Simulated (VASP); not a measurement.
# In14GaP16 (a cell with a defect) in VASP: notebook, part 2 of 3

VASP 6.6.1.

### 3 Single point, PBE

Contents of INCAR:

```
SYSTEM = In14GaP16
PREC     = Accurate       ! precision mode
ENCUT    = 400            ! plane-wave cutoff, eV
EDIFF    = 1E-6           ! SCF threshold, eV
ISMEAR   = -1             ! smearing method
SIGMA    = 0.01           ! smearing width, eV
LREAL    = Auto         
LASPH    = .True.         ! aspherical terms in the spheres
NELM     = 120            ! most SCF steps
ALGO     = Normal         ! electronic algorithm
ISIF     = 2              ! what is computed and relaxed
LWAVE    = .False.        ! write WAVECAR
LCHARG   = .False.        ! write CHGCAR
GGA      = PE             ! functional
NBANDS   = 158            ! bands
NELECT   = 278.0        
GGA_COMPAT= .False.
```

Contents of KPOINTS:

```
Automatic mesh
0
Gamma
  1 1 1
  0.25 0.25 0.25
```

Contents of POSCAR:

```
In14GaP16
1.0
   -5.9082634700      5.9082634700     -5.9082634700
    5.9082634700      5.9082634700      5.9082634700
    5.9082634700     -5.9082634700     -5.9082634700
Ga In P
1 14 16
Direct
    0.2570570102      0.2569389491      0.4966978425
    0.0029090086      0.2376336567      0.7462522849
    0.0036483969      0.4992595014      0.5010216196
    0.0031558111      0.7545163946      0.2398865636
    0.2377282402      0.0027835121      0.7462433231
    0.2521269499      0.4885085408      0.2568444745
    0.2375779792      0.7478648056      0.0011685517
    0.4993575292      0.0035333128      0.5010182092
    0.4886797169      0.2520576659      0.2568708943
    0.4986378513      0.4985305688     -0.0017446106
    0.5094010915      0.7602499654      0.7623299978
    0.7545976063      0.0030151028      0.2398672915
    0.7479654360      0.2374530303      0.0011775073
    0.7603417099      0.5092257095      0.7623294116
    0.7628039304      0.7626969116      0.5105611058
    0.0004064771      0.0003058802      0.7750925883
    0.0160232345      0.2504110143      0.5002116441
    0.0007668364      0.5021225022      0.2497158394
   -0.0010002236      0.7758208427     -0.0012680976
    0.2505190796      0.0159328459      0.5002218496
    0.2303287340      0.2301959071      0.2492685561
    0.2486386560      0.4978081558      0.0032538261
    0.2509558506      0.7537210706      0.7522088075
    0.5022155914      0.0006459847      0.2497116697
    0.4979066709      0.2485287728      0.0032450997
    0.4912545044      0.4911470651      0.7408895411
    0.5010918825      0.7521208285      0.5024617149
    0.7759897939     -0.0010972763     -0.0012452264
    0.7538347901      0.2508070542      0.7522080752
    0.7522710873      0.5010167902      0.5025088084
    0.7511932481      0.7510672128      0.2493360095
```

Potentials or basis: VASP PAW PBE potentials, release 64 (Ga_d, In_d, P).

Started as:

```sh
> cat potpaw_PBE.64/Ga_d/POTCAR potpaw_PBE.64/In_d/POTCAR potpaw_PBE.64/P/POTCAR > POTCAR
> mpirun -np 1 vasp_std > vasp.out
```

OUTCAR:

```text
SYSTEM = In14GaP16
   PREC = Accurate
   ENCUT = 400
   EDIFF = 1E-6
   ISMEAR = -1
   LREAL = Auto
   LASPH = .True.
   NELM = 120
   ISIF = 2
   GGA = PE
   NELECT = 278.0

 ion  position               nearest neighbor table
   1  0.257  0.257  0.497-  21 2.36  26 2.43  20 2.46  17 2.46
   2  0.003  0.238  0.746-  16 2.54  22 2.61  17 2.61  29 2.62   5 3.92  15 3.97
   3  0.004  0.499  0.501-  23 2.57  18 2.57  30 2.58  17 2.59
   4  0.003  0.755  0.240-  19 2.54  31 2.60  18 2.61  20 2.63   7 3.95  14 3.99
   5  0.238  0.003  0.746-  16 2.54  25 2.61  20 2.61  23 2.62   2 3.92  15 3.97
   6  0.252  0.489  0.257-  21 2.55  27 2.59  18 2.60  22 2.62   9 3.95
   7  0.238  0.748  0.001-  19 2.54  22 2.61  23 2.62  24 2.62   4 3.95  14 3.99
   8  0.499  0.004  0.501-  29 2.57  24 2.57  27 2.58  20 2.59
   9  0.489  0.252  0.257-  21 2.55  30 2.59  24 2.60  25 2.62   6 3.95
  10  0.499  0.499  0.998-  25 2.57  22 2.57  31 2.58  26 2.58
  11  0.509  0.760  0.762-  28 2.55  23 2.59  27 2.60  26 2.63  13 3.99  12 3.99
  12  0.755  0.003  0.240-  28 2.54  31 2.60  24 2.61  17 2.63  13 3.95  11 3.99
  13  0.748  0.237  0.001-  28 2.54  25 2.61  29 2.62  18 2.62  12 3.95  11 3.99
  14  0.760  0.509  0.762-  19 2.55  29 2.59  30 2.60  26 2.63   7 3.99   4 3.99
  15  0.763  0.763  0.511-  16 2.54  31 2.60  30 2.62  27 2.62   5 3.97   2 3.97
  16  0.000  0.000  0.775-   2 2.54   5 2.54  15 2.54
  17  0.016  0.250  0.500-   1 2.46   3 2.59   2 2.61  12 2.63
  18  0.001  0.502  0.250-   3 2.57   6 2.60   4 2.61  13 2.62
  19  0.999  0.776  0.999-   4 2.54   7 2.54  14 2.55
  20  0.251  0.016  0.500-   1 2.46   8 2.59   5 2.61   4 2.63
  21  0.230  0.230  0.249-   1 2.36   6 2.55   9 2.55
  22  0.249  0.498  0.003-  10 2.57   2 2.61   7 2.61   6 2.62
  23  0.251  0.754  0.752-   3 2.57  11 2.59   7 2.62   5 2.62
  24  0.502  0.001  0.250-   8 2.57   9 2.60  12 2.61   7 2.62
  25  0.498  0.249  0.003-  10 2.57   5 2.61  13 2.61   9 2.62
  26  0.491  0.491  0.741-   1 2.43  10 2.58  11 2.63  14 2.63
  27  0.501  0.752  0.502-   8 2.58   6 2.59  11 2.60  15 2.62
  28  0.776  0.999  0.999-  12 2.54  13 2.54  11 2.55
  29  0.754  0.251  0.752-   8 2.57  14 2.59  13 2.62   2 2.62
  30  0.752  0.501  0.503-   3 2.58   9 2.59  14 2.60  15 2.62
  31  0.751  0.751  0.249-  10 2.58  15 2.60   4 2.60  12 2.60

  LATTYP: Found a body centered cubic cell.
 ALAT       =    11.8165269400

  Lattice vectors:

 A1 = (  -5.9082634700,   5.9082634700,  -5.9082634700)
 A2 = (   5.9082634700,   5.9082634700,   5.9082634700)
 A3 = (   5.9082634700,  -5.9082634700,  -5.9082634700)

Analysis of symmetry for initial positions (statically):
=====================================================================
 Subroutine PRICEL returns:
 Original cell was already a primitive cell.

 Routine SETGRP: Setting up the symmetry group for a
 body centered cubic supercell.

 Subroutine GETGRP returns: Found  1 space group operations
 (whereof  1 operations were pure point group operations)
 out of a pool of 48 trial point group operations.

The static configuration has the point symmetry C_1 .

Analysis of symmetry for dynamics (positions and initial velocities):
=====================================================================
 Subroutine PRICEL returns:
 Original cell was already a primitive cell.

 Routine SETGRP: Setting up the symmetry group for a
 body centered cubic supercell.

 Subroutine GETGRP returns: Found  1 space group operations
 (whereof  1 operations were pure point group operations)
 out of a pool of 48 trial point group operations.

The dynamic configuration has the point symmetry C_1 .
[... 116 lines left out ...]
   number of dos      NEDOS =    301   number of ions     NIONS =     31
   total plane-waves  NPLWV = 343000
   dimension x,y,z NGX =    70 NGY =   70 NGZ =   70
   dimension x,y,z NGXF=   140 NGYF=  140 NGZF=  140
   ions per type =               1  14  16
   NGX,Y,Z   is equivalent  to a cutoff of  11.37, 11.37, 11.37 a.u.
   NGXF,Y,Z  is equivalent  to a cutoff of  22.74, 22.74, 22.74 a.u.
 SYSTEM =  In14GaP16
   PREC   = accura    normal or accurate (medium, high low for compatibility)
   ISTART =      0    job   : 0-new  1-cont  2-samecut
   ICHARG =      2    charge: 1-file 2-atom 10-const
   ISPIN  =      1    spin polarized calculation?
   LNONCOLLINEAR =      F non collinear calculations
   LSORBIT =      F    spin-orbit coupling
   LASPH  =      T    aspherical Exc in radial PAW
   ENCUT  =  400.0 eV  29.40 Ry    5.42 a.u.  16.69 16.69 16.69*2*pi/ulx,y,z
   NELM   =    120;   NELMIN=  2; NELMDL= -5     # of ELM steps
   EDIFF  = 0.1E-05   stopping-criterion for ELM
   LREAL  =      T    real-space projection
   EDIFFG = 0.1E-04   stopping-criterion for IOM
   NSW    =      0    number of steps for IOM
   IBRION =     -1    ionic relax: 0-MD 1-quasi-New 2-CG
   NFREE  =      0    steps in history (QN), initial steepest desc. (CG)
   ISIF   =      2    stress and relaxation
   ISYM   =      2    0-nonsym 1-usesym 2-fastsym
   POTIM  = 0.5000    time-step for ionic-motion
   TEBEG  =    0.0;   TEEND  =   0.0 temperature during run
   PSTRESS=    0.0 pullay stress
   NELECT =     278.0000    total number of electrons
   NUPDOWN=      -1.0000    fix difference up-down
   EMIN   =  10.00;   EMAX   =-10.00  energy-range for DOS
   EFERMI =   0.00;   METHOD = LEGACY
   ISMEAR =    -1;   SIGMA  =   0.01  broadening in eV -4-tet -1-fermi 0-gaus
   EFERMI_NEDOS =   21; number of points for ismear=-14 and -15
   IALGO  =     38    algorithm
   IMIX   =      4    mixing-type and parameters
     AMIX     =   0.40;   BMIX     =  1.00
     AMIX_MAG =   1.60;   BMIX_MAG =  1.00
  volume/ion in A,a.u.               =      26.61       179.59
  Fermi-wavevector in a.u.,A,eV,Ry     =   1.139226  2.152825 17.658131  1.297836
  Thomas-Fermi vector in A             =   2.275930
   LORBIT       =      0    0 simple, 1 ext, 2 COOP (PROOUT), +10 PAW based schemes
   GGA     = PE    functional components
   LHFCALC =     F    Hartree Fock is set to
   AEXX    =    0.0000 exact exchange contribution
   IVDW    =     0    specifies the selected vdW correction
   LEPSILON=     F    determine dielectric tensor
   LRPA    =     F    only Hartree local field effects (RPA)
 non-spin polarized calculation
  energy-cutoff  :      400.00
  volume of cell :      824.97
 maximum number of plane-waves:     14996
 NGX is ok and might be reduce to    70
   NGX = 33   NGY = 33   NGZ = 33

 number of electron     277.9999997 magnetization

 Free energy of the ion-electron system (eV)
  ---------------------------------------------------
  ext. energy  EPLUGINS =         0.00000000
  ---------------------------------------------------
  free energy    TOTEN  =      -113.70965208 eV

  energy without entropy =     -113.70965208  energy(sigma->0) =     -113.70965208

 E-fermi :   4.7455     XC(G=0):  -9.0766

 val. band max:        4.4576890341   @ k =   0.2500   0.2500   0.2500
 cond. band min:       6.0794247622   @ k =   0.2500   0.2500   0.2500
 fundamental gap:      1.6217357281
 Fermi energy:         4.7455323561

 k-point     1 :       0.2500    0.2500    0.2500
  band No.  band energies     occupation
      1     -10.0628      2.00000
      2     -10.0581      2.00000
      3     -10.0395      2.00000
      4      -9.9746      2.00000
      5      -9.9683      2.00000
      6      -9.9200      2.00000
[... 143 lines left out ...]
    150       6.9545      0.00000
    151       6.9995      0.00000
 [bands above 151 left out]

------------------------ aborting loop because EDIFF is reached ----------------------------------------

  FORCE on cell =-STRESS in cart. coord.  units (eV):
  Direction    XX          YY          ZZ          XY          YZ          ZX
  --------------------------------------------------------------------------------------
  -------------------------------------------------------------------------------------
  Total       26.7556808     26.0041562     26.7552325      0.0215709     -0.0168131     -0.5716404
  in kB       51.9621408     50.5026068     51.9612702      0.0418927     -0.0326527     -1.1101814
  external PRESSURE =      51.4753393 kB  Pullay stress =       0.0000000 kB

 VOLUME and BASIS-vectors are now :
 -----------------------------------------------------------------------------
  energy-cutoff  :      400.00
  volume of cell :      824.97
      direct lattice vectors                 reciprocal lattice vectors
    -5.908263470  5.908263470 -5.908263470     0.000000000  0.084627235 -0.084627235
     5.908263470  5.908263470  5.908263470     0.084627235  0.084627235  0.000000000
     5.908263470 -5.908263470 -5.908263470     0.084627235  0.000000000 -0.084627235

 POSITION                                       TOTAL-FORCE (eV/Angst)
 -----------------------------------------------------------------------------------
      2.93392      0.10220     -2.93532         0.001008      0.014275      0.000323
      5.79587     -2.98787     -3.02224        -0.005823      0.000170     -0.000496
      5.88837      0.01114     -0.03197        -0.000662      0.000536     -0.000922
      5.85655      3.05921      3.02192        -0.005505      0.001211      0.000877
      3.02089     -2.98800     -5.79712         0.000585     -0.000535      0.004796
      2.91411      2.85836     -0.12090        -0.004321     -0.005857     -0.009861
[... 23 lines left out ...]
      1.48448      4.43580     -4.45343        -0.002602     -0.002209      0.003568
      1.47240      7.40261     -1.47389         0.001503     -0.004795     -0.000812
 -----------------------------------------------------------------------------------
    total drift:                               -0.001173     -0.001298     -0.001046

  FREE ENERGIE OF THE ION-ELECTRON SYSTEM (eV)
  ---------------------------------------------------
  free  energy   TOTEN  =      -113.7096520789 eV

  energy  without entropy=     -113.7096520789  energy(sigma->0) =     -113.70965208
```

It took 5.4 min on 1 thread of Intel Xeon (Emerald Rapids), shared host; peak memory 0.7 GiB.

Results:

```yaml
Free_energy: -113.7097 eV
Largest_force: 0.014 eV/Å
```

Forces in eV/Å, atoms in the order of the input:
```
Ga   0.001  0.014  0.000
In  -0.006  0.000  0.000
In  -0.001  0.001 -0.001
In  -0.006  0.001  0.001
In   0.001 -0.001  0.005
In  -0.004 -0.006 -0.010
In   0.000 -0.005  0.000
In   0.000  0.000  0.000
In   0.010 -0.007  0.005
In  -0.003  0.001  0.003
In   0.005 -0.002  0.000
In  -0.001  0.002  0.004
In   0.000 -0.004 -0.001
In   0.001 -0.001 -0.004
In   0.002  0.005 -0.002
P    0.002 -0.006 -0.002
P    0.005 -0.001 -0.001
P    0.005  0.002  0.003
P    0.003  0.002  0.002
P    0.001 -0.002 -0.006
P    0.004 -0.004 -0.004
P   -0.001  0.006 -0.001
P   -0.008  0.003 -0.001
P   -0.003  0.003 -0.005
P    0.001  0.006  0.001
P   -0.004 -0.003  0.003
P   -0.003 -0.002  0.002
P   -0.001  0.001 -0.003
P    0.002  0.003  0.008
P   -0.003 -0.002  0.004
P    0.002 -0.005 -0.001
```

Levels at points of the mesh, in eV from the Fermi level:
```csv
k point,band 135,band 136,band 137,band 138,band 139,band 140,band 141,band 142,band 143,band 144
"(0.25, 0.25, 0.25)",-0.76,-0.74,-0.34,-0.29,-0.29,1.33,1.41,1.42,1.67,1.97
```

Caveat: the k points lie up to 0.75 Å⁻¹ apart; the cell carries a net charge on a neutralising background, which shifts energy and pressure; the cell is charged against a uniform background, so pressure and absolute levels hang on convention; spin-orbit coupling is left out, which moves the levels of the heavy elements.

### 4 Single point, PBE

Contents of INCAR:

```
SYSTEM = In14GaP16
  ALGO = Normal
  EDIFF = 1E-6
  ENCUT = 400
  GGA = PE
  GGA_COMPAT = .FALSE.
  ISIF = 2
  ISMEAR = -1
  LASPH = .TRUE.
  LCHARG = .TRUE.
  LELF = .TRUE.
  LREAL = Auto
  LVHAR = .TRUE.
  LWAVE = .FALSE.
  NBANDS = 158
  NELECT = 278.0
  NELM = 120
  PREC = Accurate
  SIGMA = 0.01
```

KPOINTS is that of step 3.

Contents of POSCAR:

```
In14GaP16
1.0
   -5.9082634700      5.9082634700     -5.9082634700
    5.9082634700      5.9082634700      5.9082634700
    5.9082634700     -5.9082634700     -5.9082634700
Ga In P
1 14 16
Direct
    0.0109677743      0.0105997304      0.0046599987
   -0.0023379966      0.2483516531      0.7392624791
   -0.0025322161      0.4868656441      0.5004889364
    0.0139089938      0.7649836577      0.2616235731
    0.2486569036     -0.0026868301      0.7392649333
    0.2457944720      0.4818540193      0.2446136682
    0.2489566532      0.7528919491      0.0006418976
    0.4872162548     -0.0029160853      0.5004851282
    0.4822629381      0.2455207875      0.2446458265
    0.5029886556      0.5026431227     -0.0088568325
    0.5073764931      0.7418431020      0.7553240512
    0.7653169198      0.0135648995      0.2616015700
    0.7532192873      0.2486379471      0.0006293727
    0.7421067158      0.5069684206      0.7552745443
    0.7511204472      0.7507900625      0.5034618065
    0.0010785741      0.0007679922      0.7607264000
    0.0278428680      0.2505877586      0.5028041683
    0.0016856053      0.5028498670      0.2518884792
    0.0009034804      0.7661043762      0.0012823565
    0.2509594414      0.0274809173      0.5028201628
    0.2315126106      0.2311329728      0.2522258880
    0.2493015092      0.5000404120     -0.0008544812
    0.2523606145      0.7491547258      0.7495485810
    0.5031689963      0.0013435420      0.2518795933
    0.5003509094      0.2489322806     -0.0008793616
    0.4758441316      0.4755331265      0.7264717496
    0.4960148637      0.7448420373      0.4982134793
    0.7664919689      0.0006063541      0.0012975048
    0.7494718241      0.2519996794      0.7495170996
    0.7452317457      0.4957119829      0.4982515616
    0.7525721428      0.7522368497      0.2523787247
```

Started as:

```sh
> cat potpaw_PBE.64/Ga_d/POTCAR potpaw_PBE.64/In_d/POTCAR potpaw_PBE.64/P/POTCAR > POTCAR
> mpirun -np 1 vasp_std > vasp.out
```

It took 4.9 min on 1 thread of Intel Xeon (Emerald Rapids), shared host; peak memory 0.7 GiB.

The run converged. Its results:

```
Free energy   : -113.7097 eV
Largest force : 0.014 eV/Å
```

Forces in eV/Å, atoms in the order of the input:
```
Ga   0.006  0.011 -0.005
In  -0.003  0.005  0.005
In  -0.003 -0.008 -0.004
In   0.006  0.004 -0.006
In  -0.006  0.004  0.003
In  -0.005 -0.003 -0.005
In  -0.001  0.001  0.000
In   0.004 -0.008  0.005
In   0.003 -0.004  0.004
In  -0.003  0.005  0.003
In  -0.003 -0.006 -0.004
In   0.006  0.003 -0.006
In   0.000  0.002  0.000
In   0.006 -0.005  0.002
In   0.000  0.001  0.000
P    0.000 -0.003 -0.001
P    0.002  0.000  0.002
P    0.000  0.001  0.003
P   -0.005 -0.003  0.000
P   -0.001  0.000 -0.001
P   -0.002 -0.002  0.003
P    0.002 -0.002 -0.001
P    0.002  0.002  0.003
P   -0.002  0.003 -0.001
P    0.001  0.000 -0.003
P    0.000  0.002  0.000
P    0.003  0.002  0.000
P    0.000 -0.003  0.005
P   -0.003  0.002 -0.002
P   -0.001  0.002 -0.003
P   -0.005 -0.003  0.004
```

Levels at points of the mesh, in eV from the Fermi level:
```csv
k point,band 136,band 137,band 138,band 139,band 140,band 141,band 142,band 143
"(0.25, 0.25, 0.25)",-0.71,-0.30,-0.25,-0.25,1.37,1.44,1.45,1.71
```

Caveat: the k points lie up to 0.75 Å⁻¹ apart; the cell carries a net charge on a neutralising background, which shifts energy and pressure; the cell is charged against a uniform background, so pressure and absolute levels hang on convention; spin-orbit coupling is left out, which moves the levels of the heavy elements.

(Part 2 of 3 ends here.)
